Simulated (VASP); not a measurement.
# CdTe (F-43m) in VASP: further runs

The runs below take CdTe through single point, relaxation of cell and atoms, with LDA.

Everything below comes from runs of VASP 6.6.1. Logs are shortened: lines on timing, memory, paths and dates and some standing lists are left out, and cuts for length are marked.

## 1. The cell of the first run

It takes space group F-43m (No. 216, cubic). The conventional cell has a = 6.578 Å, b = 6.578 Å, c = 6.578 Å, α = 90.00°, β = 90.00°, γ = 90.00°. Cd (site symmetry -43m) has 4 Te at 2.85 Å within 3.8 Å. Within 3.8 Å of Te (site symmetry -43m) lie 4 Cd at 2.85 Å.

## 2. Single point, LDA

INCAR

```
SYSTEM = CdTe
PREC     = Accurate       ! precision mode
ENCUT    = 500            ! plane-wave cutoff, eV
EDIFF    = 1E-6           ! SCF threshold, eV
ISMEAR   = 0              ! smearing method
SIGMA    = 0.01           ! smearing width, eV
LREAL    = .False.        ! projectors in reciprocal space
LASPH    = .True.         ! aspherical terms in the spheres
NELM     = 120            ! most SCF steps
ALGO     = Normal         ! electronic algorithm
ISIF     = 2              ! what is computed and relaxed
LWAVE    = .False.        ! write WAVECAR
LCHARG   = .False.        ! write CHGCAR
NBANDS   = 16             ! bands
GGA_COMPAT= .False.
```

KPOINTS

```
regular mesh
0
Gamma
  8 8 8
  0 0 0
```

POSCAR

```
CdTe
1.0
    0.0000000000      3.2892075224      3.2892075224
    3.2892075224      0.0000000000      3.2892075224
    3.2892075224      3.2892075224      0.0000000000
Cd Te
1 1
Direct
    0.0000000000      0.0000000000      0.0000000000
    0.7500000000      0.7500000000      0.7500000000
```

Potentials or basis: VASP PAW LDA potentials, release 64 (Cd, Te).

Started as:

```console
cat potpaw_LDA.64/Cd/POTCAR potpaw_LDA.64/Te/POTCAR > POTCAR
mpirun -np 1 vasp_std > vasp.out
```

OUTCAR:

```text
SYSTEM = CdTe
   PREC = Accurate
   ENCUT = 500
   EDIFF = 1E-6
   ISMEAR = 0
   LREAL = .False.
   LASPH = .True.
   NELM = 120
   ISIF = 2

 ion  position               nearest neighbor table
   1  0.000  0.000  0.000-   2 2.85   2 2.85   2 2.85   2 2.85
   2  0.750  0.750  0.750-   1 2.85   1 2.85   1 2.85   1 2.85

  LATTYP: Found a face centered cubic cell.
 ALAT       =     6.5784150448

  Lattice vectors:

 A1 = (   0.0000000000,   3.2892075224,   3.2892075224)
 A2 = (   3.2892075224,   0.0000000000,   3.2892075224)
 A3 = (   3.2892075224,   3.2892075224,   0.0000000000)

Analysis of symmetry for initial positions (statically):
=====================================================================
 Subroutine PRICEL returns:
 Original cell was already a primitive cell.

 Routine SETGRP: Setting up the symmetry group for a
 face centered cubic supercell.

 Subroutine GETGRP returns: Found 24 space group operations
 (whereof 24 operations were pure point group operations)
 out of a pool of 48 trial point group operations.

The static configuration has the point symmetry T_d .

Analysis of symmetry for dynamics (positions and initial velocities):
=====================================================================
 Subroutine PRICEL returns:
 Original cell was already a primitive cell.

 Routine SETGRP: Setting up the symmetry group for a
 face centered cubic supercell.

 Subroutine GETGRP returns: Found 24 space group operations
 (whereof 24 operations were pure point group operations)
 out of a pool of 48 trial point group operations.

The dynamic configuration has the point symmetry T_d .

 Subroutine INISYM returns: Found 24 space group operations
 (whereof 24 operations are pure point group operations),
 and found     1 'primitive' translations

----------------------------------------------------------------------------------------

                                     Primitive cell

  volume of cell :      71.1711

  direct lattice vectors                    reciprocal lattice vectors
     0.000000000  3.289207522  3.289207522    -0.152012300  0.152012300  0.152012300
     3.289207522  0.000000000  3.289207522     0.152012300 -0.152012300  0.152012300
     3.289207522  3.289207522  0.000000000     0.152012300  0.152012300 -0.152012300

  length of vectors
     4.651641888  4.651641888  4.651641888     0.263293027  0.263293027  0.263293027

  position of ions in fractional coordinates (direct lattice)
     0.000000000  0.000000000  0.000000000
     0.750000000  0.750000000  0.750000000

  ion indices of the primitive-cell ions
   primitive index   ion index
                 1           1
                 2           2

----------------------------------------------------------------------------------------

 KPOINTS: regular mesh

Automatic generation of k-mesh.
 Grid dimensions read from file:
 generate k-points for:    8    8    8

 Generating k-lattice:

  Cartesian coordinates                     Fractional coordinates (reciprocal lattice)
    -0.019001537  0.019001537  0.019001537     0.125000000  0.000000000  0.000000000
     0.019001537 -0.019001537  0.019001537     0.000000000  0.125000000  0.000000000
     0.019001537  0.019001537 -0.019001537     0.000000000  0.000000000  0.125000000

  Length of vectors
     0.032911628  0.032911628  0.032911628

  Shift w.r.t. Gamma in fractional coordinates (k-lattice)
     0.000000000  0.000000000  0.000000000

 Subroutine IBZKPT returns following result:
 ===========================================

 Found     29 irreducible k-points:

 Following reciprocal coordinates:
            Coordinates               Weight
  0.000000  0.000000  0.000000      1.000000
  0.125000  0.000000  0.000000      8.000000
  0.250000  0.000000  0.000000      8.000000
  0.375000  0.000000  0.000000      8.000000
  0.500000  0.000000  0.000000      4.000000
  0.125000  0.125000  0.000000      6.000000
[... 16 lines left out ...]
  0.500000  0.250000  0.125000     48.000000
 -0.375000  0.250000  0.125000     24.000000
 [... further k-points ...]
   k-points           NKPTS =     29   k-points in BZ     NKDIM =     29   number of bands    NBANDS=     16
   number of dos      NEDOS =    301   number of ions     NIONS =      2
   total plane-waves  NPLWV =  46656
   dimension x,y,z NGX =    36 NGY =   36 NGZ =   36
   dimension x,y,z NGXF=    72 NGYF=   72 NGZF=   72
   ions per type =               1   1
   NGX,Y,Z   is equivalent  to a cutoff of  12.87, 12.87, 12.87 a.u.
   NGXF,Y,Z  is equivalent  to a cutoff of  25.73, 25.73, 25.73 a.u.
 SYSTEM =  CdTe
   PREC   = accura    normal or accurate (medium, high low for compatibility)
   ISTART =      0    job   : 0-new  1-cont  2-samecut
   ICHARG =      2    charge: 1-file 2-atom 10-const
   ISPIN  =      1    spin polarized calculation?
   LNONCOLLINEAR =      F non collinear calculations
   LSORBIT =      F    spin-orbit coupling
[... 27 lines left out ...]
   LORBIT       =      0    0 simple, 1 ext, 2 COOP (PROOUT), +10 PAW based schemes
   GGA     = CA    functional components
   LHFCALC =     F    Hartree Fock is set to
   AEXX    =    0.0000 exact exchange contribution
   IVDW    =     0    specifies the selected vdW correction
   LEPSILON=     F    determine dielectric tensor
   LRPA    =     F    only Hartree local field effects (RPA)
 non-spin polarized calculation
 Gauss-broadening in eV      SIGMA  =   0.01
  energy-cutoff  :      500.00
  volume of cell :       71.17
 maximum number of plane-waves:      1832
 NGX is ok and might be reduce to    36

 number of electron      18.0000007 magnetization

 Free energy of the ion-electron system (eV)
  ---------------------------------------------------
  ext. energy  EPLUGINS =         0.00000000
  ---------------------------------------------------
  free energy    TOTEN  =        -6.00448020 eV

  energy without entropy =       -6.00448020  energy(sigma->0) =       -6.00448020

 E-fermi :   1.8170     XC(G=0):  -8.7572

 val. band max:        1.7528545197   @ k =   0.0000   0.0000   0.0000
 cond. band min:       2.1711859773   @ k =   0.0000   0.0000   0.0000
 fundamental gap:      0.4183314576
 Fermi energy:         1.8170411879

 k-point     1 :       0.0000    0.0000    0.0000
  band No.  band energies     occupation
      1      -9.2426      2.00000
      2      -6.3888      2.00000
      3      -6.3888      2.00000
      4      -6.3888      2.00000
      5      -6.1566      2.00000
      6      -6.1566      2.00000
[... 8 lines left out ...]
     15      11.0092      0.00000
     16      11.0092      0.00000

 k-point     2 :       0.1250    0.0000    0.0000
  band No.  band energies     occupation
      1      -9.1892      2.00000
      2      -6.3790      2.00000
      3      -6.3790      2.00000
      4      -6.3465      2.00000
      5      -6.1574      2.00000
      6      -6.1574      2.00000
[... 8 lines left out ...]
     15      10.3010      0.00000
     16      10.3010      0.00000

 k-point     3 :       0.2500    0.0000    0.0000
  band No.  band energies     occupation
      1      -9.0598      2.00000
      2      -6.3572      2.00000
      3      -6.3572      2.00000
      4      -6.2070      2.00000
      5      -6.1569      2.00000
      6      -6.1569      2.00000
[... 8 lines left out ...]
     15      10.0925      0.00000
     16      10.0925      0.00000

 k-point     4 :       0.3750    0.0000    0.0000
  band No.  band energies     occupation
      1      -8.9312      2.00000
      2      -6.3389      2.00000
      3      -6.3389      2.00000
      4      -6.1523      2.00000
      5      -6.1523      2.00000
      6      -5.9833      2.00000
[... 8 lines left out ...]
     15      10.8455      0.00000
     16      10.8455      0.00000
[... 324 lines left out ...]
 k-point    22 :       0.3750    0.2500    0.1250
  band No.  band energies     occupation
      1      -8.9650      2.00000
      2      -6.3322      2.00000
      3      -6.3218      2.00000
      4      -6.1968      2.00000
      5      -6.1480      2.00000
      6      -6.0771      2.00000
[... 8 lines left out ...]
     15      11.3453      0.00000
     16      11.8658      0.00000

 k-point    23 :       0.5000    0.2500    0.1250
  band No.  band energies     occupation
      1      -8.8644      2.00000
      2      -6.3150      2.00000
      3      -6.3059      2.00000
      4      -6.1805      2.00000
      5      -6.1480      2.00000
      6      -5.8797      2.00000
[... 8 lines left out ...]
     15      11.4669      0.00000
     16      12.1945      0.00000

 k-point    24 :      -0.3750    0.2500    0.1250
  band No.  band energies     occupation
      1      -8.8237      2.00000
      2      -6.3105      2.00000
      3      -6.2993      2.00000
      4      -6.1704      2.00000
      5      -6.1517      2.00000
      6      -5.7630      2.00000
[... 8 lines left out ...]
     15      11.6359      0.00000
     16      12.1018      0.00000

 [... further k-points ...]

------------------------ aborting loop because EDIFF is reached ----------------------------------------

  FORCE on cell =-STRESS in cart. coord.  units (eV):
  Direction    XX          YY          ZZ          XY          YZ          ZX
  --------------------------------------------------------------------------------------
  -------------------------------------------------------------------------------------
  Total       -1.2471155     -1.2471155     -1.2471155     -0.0000000     -0.0000000     -0.0000000
  in kB      -28.0745921    -28.0745921    -28.0745921     -0.0000000     -0.0000000     -0.0000000
  external PRESSURE =     -28.0745921 kB  Pullay stress =       0.0000000 kB

 VOLUME and BASIS-vectors are now :
 -----------------------------------------------------------------------------
  energy-cutoff  :      500.00
  volume of cell :       71.17
      direct lattice vectors                 reciprocal lattice vectors
     0.000000000  3.289207522  3.289207522    -0.152012300  0.152012300  0.152012300
     3.289207522  0.000000000  3.289207522     0.152012300 -0.152012300  0.152012300
     3.289207522  3.289207522  0.000000000     0.152012300  0.152012300 -0.152012300

 POSITION                                       TOTAL-FORCE (eV/Angst)
 -----------------------------------------------------------------------------------
      0.00000      0.00000      0.00000         0.000000      0.000000      0.000000
      4.93381      4.93381      4.93381        -0.000000     -0.000000     -0.000000
 -----------------------------------------------------------------------------------
    total drift:                               -0.000000     -0.000000     -0.000000

  FREE ENERGIE OF THE ION-ELECTRON SYSTEM (eV)
  ---------------------------------------------------
  free  energy   TOTEN  =        -6.0044802002 eV

  energy  without entropy=       -6.0044802002  energy(sigma->0) =       -6.00448020
```

Wall time 21 s (1 thread of Intel Xeon (Emerald Rapids), shared host); peak memory 0.19 GiB.

Results:

* Free energy: -6.0045 eV
* Pressure: -2.8 GPa
* Band gap on the k mesh: 0.42 eV

Caveat: semilocal functionals underestimate gaps, and a narrow one can read as zero; spin-orbit coupling is left out, which moves the levels of the heavy elements.

## 3. Single point, LDA

This run uses another cell than the first one, of 30.59 Å³/atom.

INCAR

```
SYSTEM = CdTe
PREC     = Accurate       ! precision mode
ENCUT    = 500            ! plane-wave cutoff, eV
EDIFF    = 1E-6           ! SCF threshold, eV
ISMEAR   = 0              ! smearing method
SIGMA    = 0.01           ! smearing width, eV
LREAL    = .FALSE.        ! projectors in reciprocal space
LASPH    = .TRUE.         ! aspherical terms in the spheres
NELM     = 120            ! most SCF steps
ALGO     = Normal         ! electronic algorithm
ISIF     = 2              ! what is computed and relaxed
LWAVE    = .FALSE.        ! write WAVECAR
LCHARG   = .TRUE.         ! write CHGCAR
GGA      = CA             ! functional
LELF     = .TRUE.         ! ELF
LVHAR    = .TRUE.       
NBANDS   = 16             ! bands
GGA_COMPAT= .FALSE.
```

KPOINTS

```
Automatic mesh
0
G
  8 8 8
  0 0 0
```

POSCAR

```
CdTe
1.0
    0.0000000000      3.1275693012      3.1275693012
    3.1275693012      0.0000000000      3.1275693012
    3.1275693012      3.1275693012      0.0000000000
Cd Te
1 1
Direct
    0.0000000000      0.0000000000      0.0000000000
    0.7500000000      0.7500000000      0.7500000000
```

Potentials or basis: VASP PAW LDA potentials, release 64 (Cd, Te).

Started as:

```console
cat potpaw_LDA.64/Cd/POTCAR potpaw_LDA.64/Te/POTCAR > POTCAR
mpirun -np 1 vasp_std > vasp.out
```

Wall time 26 s (1 thread of Intel Xeon 8481C, shared host); peak memory 0.16 GiB.

The run converged. Its results:

| Item | Value |
| --- | --- |
| Free energy | -5.9877 eV |
| Pressure | 4.4 GPa |
| Band gap on the k mesh | 0.88 eV |

Levels at points of the mesh, in eV from the valence-band top:
| k point | band 6 | band 7 | band 8 | band 9 | band 10 | band 11 | band 12 | band 13 |
| --- | --- | --- | --- | --- | --- | --- | --- | --- |
| (0.00, 0.00, 0.00) | -8.38 | 0.00 | 0.00 | 0.00 | 0.88 | 4.41 | 4.41 | 4.41 |
| (0.50, 0.00, 0.00) | -7.94 | -5.16 | -0.96 | -0.96 | 1.76 | 5.04 | 5.04 | 6.88 |
| (0.50, 0.50, 0.00) | -7.76 | -4.93 | -2.29 | -2.29 | 2.19 | 2.49 | 9.26 | 9.53 |

Caveat: the cell stands under pressure; spin-orbit coupling is left out, which moves the levels of the heavy elements.

## 4. Single point, LDA (32.24 Å³/atom)

This run uses another cell than the first one, of 32.24 Å³/atom.

INCAR

```
SYSTEM = CdTe
PREC = Accurate ; ENCUT = 500
EDIFF = 1E-6 ; ISMEAR = 0
SIGMA = 0.01 ; LREAL = .False.
LASPH = .True. ; NELM = 120
ALGO = Normal ; ISIF = 2
LWAVE = .False. ; LCHARG = .True.
GGA = CA ; LELF = .True.
LVHAR = .True. ; NBANDS = 16
GGA_COMPAT = .False.
```

KPOINTS

```
Automatic mesh
0
Gamma
  8 8 8
  0 0 0
```

POSCAR

```
CdTe
1.0
    0.0000000000      3.1828334181      3.1828334181
    3.1828334181      0.0000000000      3.1828334181
    3.1828334181      3.1828334181      0.0000000000
Cd Te
1 1
Direct
    0.0000000000      0.0000000000      0.0000000000
    0.7500000000      0.7500000000      0.7500000000
```

Started as:

```console
cat potpaw_LDA.64/Cd/POTCAR potpaw_LDA.64/Te/POTCAR > POTCAR
mpirun -np 1 vasp_std > vasp.out
```

Run time: 22 s. Hardware: 1 thread of Intel Xeon (Emerald Rapids), shared host; peak memory 0.18 GiB.

Results (log left out):

- Free energy: -6.0445 eV
- Pressure: 1.3 GPa
- Band gap on the k mesh: 0.72 eV

Levels at points of the mesh, in eV from the valence-band top:
| k point | band 7 | band 8 | band 9 | band 10 | band 11 | band 12 |
| --- | --- | --- | --- | --- | --- | --- |
| (0.00, 0.00, 0.00) | 0.00 | 0.00 | 0.00 | 0.72 | 4.46 | 4.46 |
| (0.50, 0.00, 0.00) | -4.82 | -0.87 | -0.87 | 1.71 | 5.07 | 5.07 |
| (0.50, 0.50, 0.00) | -4.65 | -2.08 | -2.08 | 2.32 | 2.53 | 8.94 |

Caveat: semilocal functionals underestimate gaps, and a narrow one can read as zero; spin-orbit coupling is left out, which moves the levels of the heavy elements.

## 5. Relaxation of cell and atoms, LDA, target pressure 50 GPa, at which the enthalpy is minimised

This run uses another cell than the first one, of 32.90 Å³/atom.

INCAR

```
ALGO = Normal ; EDIFF = 1E-7
EDIFFG = -0.001 ; ENCUT = 500
GGA_COMPAT = False ; IBRION = 2
ISIF = 3 ; ISMEAR = 0
LASPH = True ; LCHARG = False
LREAL = False ; LWAVE = False
NELM = 120 ; NELMIN = 4
NSW = 80 ; PREC = Accurate
PSTRESS = 500.0 ; SIGMA = 0.01
```

KPOINTS

```
k-points
0
Gamma
  8 8 8
```

POSCAR

```
CdTe
1.0
    0.0000000000      3.2043397041      3.2043397041
    3.2043397041      0.0000000000      3.2043397041
    3.2043397041      3.2043397041      0.0000000000
Cd Te
1 1
Direct
    0.0000000000      0.0000000000      0.0000000000
    0.7500000000      0.7500000000      0.7500000000
```

Started as:

```console
cat potpaw_LDA.64/Cd/POTCAR potpaw_LDA.64/Te/POTCAR > POTCAR
mpirun -np 1 vasp_std > vasp.out
```

Run time: 7.3 min. Hardware: 1 thread of Intel Xeon 8481C, shared host; peak memory 0.25 GiB.

The run converged. Its results:

```yaml
Free_energy: -3.7104 eV
Relaxed_volume: 21.99 Å³/atom
Relaxed_cell: a = 3.962 Å, b = 3.962 Å, c = 3.962 Å, α = 60.00°, β = 60.00°, γ = 60.00°
Space_group_after_relaxing_to_0.1_Å: F-43m (No. 216)
Energy_change_on_relaxing_the_run_minimises_the_enthalpy: +1170.2 meV/atom
Ionic_steps: 23
Pressure_after_relaxing: 50.0 GPa
Band_gap_on_the_k_mesh: 1.16 eV (least direct gap 1.88 eV)
```

Step by step:
| step | energy change (eV) | largest force (eV/Å) | pressure (GPa) | volume (Å³) |
| --- | --- | --- | --- | --- |
| 1 | 0.0000 | 0.0000 | 0.26 | 65.80 |
| 2 | 216.6297 | 0.0000 | 5443.94 | 8.59 |
| 3 | 0.1150 | 0.0000 | 6.19 | 59.60 |
| 4 | 0.3731 | 0.0000 | 12.94 | 55.18 |
| 5 | 3.2011 | 0.0000 | 65.09 | 41.57 |
| 6 | 2.1719 | 0.0000 | 47.03 | 44.54 |
| 7 | 2.3310 | 0.0000 | 49.84 | 44.01 |
| 8 | 2.4509 | 0.0000 | 51.94 | 43.64 |
| 9 | 2.0210 | 0.0000 | 44.34 | 45.07 |
| 10 | 2.3389 | 0.0000 | 49.98 | 43.99 |
| 11 | 2.3411 | 0.0000 | 50.01 | 43.98 |
| 12 | 2.3411 | 0.0000 | 50.02 | 43.98 |
| 13 | 2.3411 | 0.0000 | 50.02 | 43.98 |
| 14 | 2.3411 | 0.0000 | 50.02 | 43.98 |
| 15 | 2.3411 | 0.0000 | 50.02 | 43.98 |
| 16 | 2.3411 | 0.0000 | 50.02 | 43.98 |
| 17 | 2.3411 | 0.0000 | 50.02 | 43.98 |
| 18 | 2.3410 | 0.0000 | 50.02 | 43.98 |
| 19 | 2.3410 | 0.0000 | 50.02 | 43.98 |
| 20 | 2.3410 | 0.0000 | 50.02 | 43.98 |
| 21 | 2.3409 | 0.0000 | 50.01 | 43.98 |
| 22 | 2.3408 | 0.0000 | 50.01 | 43.98 |
| 23 | 2.3405 | 0.0000 | 50.01 | 43.98 |

Final structure:
```
CELL_PARAMETERS angstrom
0.00000 2.80168 2.80168
2.80168 0.00000 2.80168
2.80168 2.80168 0.00000
ATOMIC_POSITIONS crystal
Cd 0.00000 0.00000 0.00000
Te 0.75000 0.75000 0.75000
```

Levels at points of the mesh, in eV from the valence-band top:
| k point | band 7 | band 8 | band 9 | band 10 | band 11 | band 12 |
| --- | --- | --- | --- | --- | --- | --- |
| (0.00, 0.00, 0.00) | 0.00 | 0.00 | 0.00 | 1.88 | 3.80 | 3.80 |
| (0.50, 0.00, 0.00) | -7.91 | -1.74 | -1.74 | 1.94 | 4.55 | 4.55 |
| (0.50, 0.50, 0.00) | -7.07 | -4.01 | -4.01 | 1.16 | 1.79 | 11.13 |

Caveat: the cell is relaxed towards a set pressure, so the run minimises the enthalpy, not the energy; the volume moved by over 15 % at a fixed basis, so the end points are rough; spin-orbit coupling is left out, which moves the levels of the heavy elements. LDA usually gives volumes a few per cent too small.

## 6. Overview

| task | cell | gap on the mesh (eV) | pressure (GPa) |
| --- | --- | --- | --- |
| single point | a = 4.652 Å, angles 60.0°, 2 atoms | 0.42 | -2.8 |
| single point | a = 4.423 Å, angles 60.0°, 2 atoms | 0.88 | 4.4 |
| single point | a = 4.501 Å, angles 60.0°, 2 atoms | 0.72 | 1.3 |
| relaxation of cell and atoms | relaxed to 50 GPa from a = 4.532 Å, angles 60.0°, 2 atoms | 1.16 | 50.0 |

Alike in all rows: level LDA; potentials or basis VASP PAW LDA potentials, release 64 (Cd, Te); no spin polarisation; k mesh 8 × 8 × 8; cutoff (eV) 500; smearing gaussian 0.01 eV.

Caveats: spin-orbit coupling is left out, which moves the levels of the heavy elements; semilocal functionals underestimate gaps, and a narrow one can read as zero (at least some runs); the cell stands under pressure (at least some runs); the cell is relaxed towards a set pressure, so the run minimises the enthalpy, not the energy (at least some runs); the volume moved by over 15 % at a fixed basis, so the end points are rough (at least some runs).

Absolute energies hang on the potentials; compare differences alone.
